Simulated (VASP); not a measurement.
# Ag (Fm-3m) in VASP: single point with PBE

Aim: the single point of Ag with PBE.

Everything below comes from runs of VASP 6.6.1. Logs are shortened: lines on timing, memory, paths and dates and some standing lists are left out, and cuts for length are marked.

**1. The cell of the first run**

It takes space group Fm-3m (No. 225, cubic). Conventional cell: a = 4.145 Å, b = 4.145 Å, c = 4.145 Å, α = 90.00°, β = 90.00°, γ = 90.00°. Within 3.9 Å of Ag (site symmetry m-3m) lie 12 Ag at 2.93 Å.

**2. Single point, PBE, non-collinear spin, zero start, spin-orbit coupling**

File POSCAR:

```
Ag
1.0
    0.0000000000      2.0725901302      2.0725901302
    2.0725901302      0.0000000000      2.0725901302
    2.0725901302      2.0725901302      0.0000000000
Ag
1
Direct
    0.0000000000      0.0000000000      0.0000000000
```

File INCAR.step1:

```
ALGO = Normal
EDIFF = 1E-6
ENCUT = 400
GGA = PE
GGA_COMPAT = F
ISIF = 2
ISMEAR = 0
LASPH = T
LCHARG = T
LMAXMIX = 4
LORBIT = 11
LORBMOM = T
LREAL = F
LSORBIT = T
LWAVE = F
MAGMOM = 0 0 0
NBANDS = 22
NEDOS = 2001
NELM = 200
PREC = Accurate
SIGMA = 0.05
```

File KPOINTS.step1:

```
k-points
0
Gamma
  18 18 18
```

File INCAR.step2:

```
ALGO = Normal
EDIFF = 1E-6
ENCUT = 400
GGA = PE
GGA_COMPAT = F
ICHARG = 11
ISIF = 2
ISMEAR = -5
LASPH = T
LCHARG = F
LMAXMIX = 4
LORBIT = 11
LORBMOM = T
LREAL = F
LSORBIT = T
LWAVE = F
MAGMOM = 0 0 0
NBANDS = 22
NEDOS = 2001
NELM = 200
PREC = Accurate
SIGMA = 0.05
```

File KPOINTS.step2:

```
k-points
0
Gamma
  27 27 27
```

Potentials or basis: VASP PAW PBE potentials, release 64 (Ag).

Launch:

```
> cat potpaw_PBE.64/Ag/POTCAR > POTCAR
> cp INCAR.step1 INCAR
> cp KPOINTS.step1 KPOINTS
> mpirun -np 1 vasp_ncl > vasp.out
> cp INCAR.step2 INCAR
> cp KPOINTS.step2 KPOINTS
> mpirun -np 1 vasp_ncl > vasp.out
```

OUTCAR:

```text
EDIFF = 1E-6
   ENCUT = 400
   GGA = PE
   ICHARG = 11
   ISIF = 2
   ISMEAR = -5
   LASPH = T
   LORBIT = 11
   LREAL = F
   LSORBIT = T
   NELM = 200
   PREC = Accurate

 ion  position               nearest neighbor table
   1  0.000  0.000  0.000-

  LATTYP: Found a face centered cubic cell.
 ALAT       =     4.1451802604

  Lattice vectors:

 A1 = (   0.0000000000,   2.0725901302,   2.0725901302)
 A2 = (   2.0725901302,   0.0000000000,   2.0725901302)
 A3 = (   2.0725901302,   2.0725901302,   0.0000000000)

Analysis of symmetry for initial positions (statically):
=====================================================================
 Subroutine PRICEL returns:
 Original cell was already a primitive cell.

 Routine SETGRP: Setting up the symmetry group for a
 face centered cubic supercell.

 Subroutine GETGRP returns: Found 48 space group operations
 (whereof 48 operations were pure point group operations)
 out of a pool of 48 trial point group operations.

The static configuration has the point symmetry O_h .

Analysis of symmetry for dynamics (positions and initial velocities):
=====================================================================
 Subroutine PRICEL returns:
 Original cell was already a primitive cell.

 Routine SETGRP: Setting up the symmetry group for a
 face centered cubic supercell.

 Subroutine GETGRP returns: Found 48 space group operations
 (whereof 48 operations were pure point group operations)
 out of a pool of 48 trial point group operations.

The dynamic configuration has the point symmetry O_h .

Analysis of structural, dynamic, and magnetic symmetry:
=====================================================================
 Subroutine PRICEL returns:
 Original cell was already a primitive cell.

 Routine SETGRP: Setting up the symmetry group for a
 face centered cubic supercell.

 Subroutine GETGRP returns: Found 48 space group operations
 (whereof 48 operations were pure point group operations)
 out of a pool of 48 trial point group operations.

The overall configuration has the point symmetry O_h .

 Subroutine INISYM returns: Found 48 space group operations
 (whereof 48 operations are pure point group operations),
 and found     1 'primitive' translations

----------------------------------------------------------------------------------------

                                     Primitive cell

  volume of cell :      17.8062

  direct lattice vectors                    reciprocal lattice vectors
     0.000000000  2.072590130  2.072590130    -0.241244032  0.241244032  0.241244032
     2.072590130  0.000000000  2.072590130     0.241244032 -0.241244032  0.241244032
     2.072590130  2.072590130  0.000000000     0.241244032  0.241244032 -0.241244032

  length of vectors
     2.931085071  2.931085071  2.931085071     0.417846921  0.417846921  0.417846921

  position of ions in fractional coordinates (direct lattice)
     0.000000000  0.000000000  0.000000000

  ion indices of the primitive-cell ions
   primitive index   ion index
                 1           1

----------------------------------------------------------------------------------------

 KPOINTS: k-points

Automatic generation of k-mesh.
 Grid dimensions read from file:
 generate k-points for:   27   27   27

 Generating k-lattice:

  Cartesian coordinates                     Fractional coordinates (reciprocal lattice)
    -0.008934964  0.008934964  0.008934964     0.037037037  0.000000000  0.000000000
     0.008934964 -0.008934964  0.008934964     0.000000000  0.037037037  0.000000000
     0.008934964  0.008934964 -0.008934964     0.000000000  0.000000000  0.037037037

  Length of vectors
     0.015475812  0.015475812  0.015475812

  Shift w.r.t. Gamma in fractional coordinates (k-lattice)
     0.000000000  0.000000000  0.000000000

 TETIRR: Found   2653 inequivalent tetrahedra from   118098

 Subroutine IBZKPT returns following result:
 ===========================================
[... 43 lines left out ...]
   LNONCOLLINEAR =      T non collinear calculations
   LSORBIT =      T    spin-orbit coupling
   LASPH  =      T    aspherical Exc in radial PAW
   ENCUT  =  400.0 eV  29.40 Ry    5.42 a.u.   4.78  4.78  4.78*2*pi/ulx,y,z
   NELM   =    200;   NELMIN=  2; NELMDL=  0     # of ELM steps
   EDIFF  = 0.1E-05   stopping-criterion for ELM
   LREAL  =      F    real-space projection
   EDIFFG = 0.1E-04   stopping-criterion for IOM
   NSW    =      0    number of steps for IOM
   IBRION =     -1    ionic relax: 0-MD 1-quasi-New 2-CG
   NFREE  =      0    steps in history (QN), initial steepest desc. (CG)
   ISIF   =      2    stress and relaxation
   ISYM   =      2    0-nonsym 1-usesym 2-fastsym
   POTIM  = 0.5000    time-step for ionic-motion
   TEBEG  =    0.0;   TEEND  =   0.0 temperature during run
   PSTRESS=    0.0 pullay stress
   NELECT =      11.0000    total number of electrons
   NUPDOWN=      -1.0000    fix difference up-down
   EMIN   =  10.00;   EMAX   =-10.00  energy-range for DOS
   EFERMI =   0.00;   METHOD = LEGACY
   ISMEAR =    -5;   SIGMA  =   0.05  broadening in eV -4-tet -1-fermi 0-gaus
   EFERMI_NEDOS =   21; number of points for ismear=-14 and -15
   IALGO  =     38    algorithm
   IMIX   =      4    mixing-type and parameters
     AMIX     =   0.40;   BMIX     =  1.00
     AMIX_MAG =   1.60;   BMIX_MAG =  1.00
  volume/ion in A,a.u.               =      17.81       120.16
  Fermi-wavevector in a.u.,A,eV,Ry     =   1.394277  2.634801 26.449828  1.944008
  Thomas-Fermi vector in A             =   2.517841
   LORBIT       =     11    0 simple, 1 ext, 2 COOP (PROOUT), +10 PAW based schemes
   GGA     = PE    functional components
   LHFCALC =     F    Hartree Fock is set to
   AEXX    =    0.0000 exact exchange contribution
   IVDW    =     0    specifies the selected vdW correction
   LEPSILON=     F    determine dielectric tensor
   LRPA    =     F    only Hartree local field effects (RPA)
 Fermi weights with tetrahedron method with Bloechl corrections
  energy-cutoff  :      400.00
  volume of cell :       17.81
 maximum number of plane-waves:       668

 number of electron      10.9999991 magnetization      -0.0000000      0.0000000     -0.0000000

 Free energy of the ion-electron system (eV)
  ---------------------------------------------------
  ext. energy  EPLUGINS =         0.00000000
  ---------------------------------------------------
  free energy    TOTEN  =        -2.74429250 eV

  energy without entropy =       -2.74429250  energy(sigma->0) =       -2.74429250

 E-fermi :   7.8849     XC(G=0): -11.9537

 val. band max:        7.8568654296   @ k =  -0.3333   0.1852   0.0741
 cond. band min:       7.8612890197   @ k =   0.4444   0.4074   0.0370
 fundamental gap:      0.0044235901
 Fermi energy:         7.8849464743

 k-point     1 :       0.0000    0.0000    0.0000
  band No.  band energies     occupation
      1       0.3867      1.00000
      2       0.3867      1.00000
      3       3.0026      1.00000
      4       3.0026      1.00000
      5       3.0026      1.00000
      6       3.0026      1.00000
[... 589 lines left out ...]
     21      29.9636      0.00000
     22      29.9636      0.00000

 [... further k-points ...]

------------------------ aborting loop because EDIFF is reached ----------------------------------------

  FORCE on cell =-STRESS in cart. coord.  units (eV):
  Direction    XX          YY          ZZ          XY          YZ          ZX
  --------------------------------------------------------------------------------------
  -------------------------------------------------------------------------------------
  Total       -0.0504696     -0.0504696     -0.0504696      0.0000000      0.0000000     -0.0000000
  in kB       -4.5411966     -4.5411966     -4.5411966      0.0000000      0.0000000     -0.0000000
  external PRESSURE =      -4.5411966 kB  Pullay stress =       0.0000000 kB

 VOLUME and BASIS-vectors are now :
 -----------------------------------------------------------------------------
  energy-cutoff  :      400.00
  volume of cell :       17.81
      direct lattice vectors                 reciprocal lattice vectors
     0.000000000  2.072590130  2.072590130    -0.241244032  0.241244032  0.241244032
     2.072590130  0.000000000  2.072590130     0.241244032 -0.241244032  0.241244032
     2.072590130  2.072590130  0.000000000     0.241244032  0.241244032 -0.241244032

 POSITION                                       TOTAL-FORCE (eV/Angst)
 -----------------------------------------------------------------------------------
      0.00000      0.00000      0.00000         0.000000      0.000000      0.000000
 -----------------------------------------------------------------------------------
    total drift:                               -0.000000     -0.000000      0.000000

  FREE ENERGIE OF THE ION-ELECTRON SYSTEM (eV)
  ---------------------------------------------------
  free  energy   TOTEN  =        -2.7442925025 eV

  energy  without entropy=       -2.7442925025  energy(sigma->0) =       -2.74429250

 orbital moment (x)

 # of ion     p       d       tot
 ----------------------------------------
  1         0.000   0.000   0.000
 ----------------------------------------
            0.000   0.000   0.000

 orbital moment (y)

 # of ion     p       d       tot
 ----------------------------------------
  1         0.000   0.000   0.000
 ----------------------------------------
            0.000   0.000   0.000

 orbital moment (z)

 # of ion     p       d       tot
 ----------------------------------------
  1         0.000   0.000   0.000
 ----------------------------------------
            0.000   0.000   0.000

 Spin-Orbit-Coupling matrix elements

 Ion:    1  E_soc:     -0.0531428
 l=   1
     0.0000000    -0.0018524    -0.0018524
    -0.0018524     0.0000000    -0.0018524
    -0.0018524    -0.0018524     0.0000000
 l=   2
     0.0000000    -0.0014833     0.0000000    -0.0014833    -0.0055214
    -0.0014833     0.0000000    -0.0041411    -0.0014833    -0.0013804
     0.0000000    -0.0041411     0.0000000    -0.0041411     0.0000000
    -0.0014833    -0.0014833    -0.0041411     0.0000000    -0.0013804
    -0.0055214    -0.0013804     0.0000000    -0.0013804     0.0000000
 l=   3
     0.0000000     0.0000000     0.0000000     0.0000000     0.0000000     0.0000000     0.0000000
     0.0000000     0.0000000     0.0000000     0.0000000     0.0000000     0.0000000     0.0000000
     0.0000000     0.0000000     0.0000000     0.0000000     0.0000000     0.0000000     0.0000000
     0.0000000     0.0000000     0.0000000     0.0000000     0.0000000     0.0000000     0.0000000
     0.0000000     0.0000000     0.0000000     0.0000000     0.0000000     0.0000000     0.0000000
     0.0000000     0.0000000     0.0000000     0.0000000     0.0000000     0.0000000     0.0000000
     0.0000000     0.0000000     0.0000000     0.0000000     0.0000000     0.0000000     0.0000000

 total charge

# of ion       s       p       d       tot
------------------------------------------
    1        0.408   0.274   9.155   9.837

 magnetization (x)

# of ion       s       p       d       tot
------------------------------------------
    1        0.000   0.000   0.000   0.000

 magnetization (y)

# of ion       s       p       d       tot
------------------------------------------
    1       -0.000   0.000   0.000  -0.000

 magnetization (z)

# of ion       s       p       d       tot
------------------------------------------
    1        0.000  -0.000   0.000   0.000
```

It took 6.4 min on 1 thread of Oxide Virtual Turin-like, shared host; peak memory 0.28 GiB.

Results:

- Net moment: 0.00 μB per cell
- Valence electrons inside the program's atomic spheres: Ag 9.84

Moments on the atoms (μB; x, y, z):
```
Ag  0.00 0.00 0.00
```
